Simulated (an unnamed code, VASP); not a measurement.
**SrO: VASP beside the unnamed code**

```xyz
2
Lattice="0.0000 2.6573 2.5412 2.6573 0.0000 2.5412 2.6573 2.6573 0.0000" Properties=species:S:1:pos:R:3 pbc="T T T"
Sr    0.0000    0.0000    0.0000
O     2.6573    2.6573    2.5412
```

Change from the starting cell: epitaxial_xy strain +3.0%.

Alike in both runs: task single point; functional r2SCAN; k mesh 8 × 8 × 8; non-collinear spin, spin-orbit coupling.

|  | VASP | unnamed code |
| --- | --- | --- |
| version | VASP 6.6.1 | unnamed code |
| potentials or method | VASP PAW PBE potentials, release 64 (Sr_sv, O) | plane waves, PAW |
| plane-wave cutoff (eV) | 520 | 500 |
| occupations | gaussian, width 0.01 eV | fixed |
| valence electrons in the cell | 16 | 16 |

The unnamed code gave:

- pressure (GPa): -3.4
- traceless stress, the component that is largest in VASP (GPa): 3.37

Q: Estimate VASP's values.

A: Pressure (GPa): -2.9; traceless stress, the component that is largest in VASP (GPa): 3.56.

VASP's potentials were made for PBE, not for r2SCAN.

How long it took:

|  | VASP | unnamed code |
| --- | --- | --- |
| wall time | not given | 25 s |
| run on | 1 core | 2 threads |
| processor | Intel Xeon 8259CL | AMD EPYC 7R13 (Zen 3) |
| GPUs | none | 1 NVIDIA H100 GPU |
| launch command | `mpirun -np 1 vasp_ncl > vasp.out` | not recorded |

Each run was timed once on a host shared with other jobs, which can slow it. A time includes anything else that the run computed. The unnamed code was a development build.
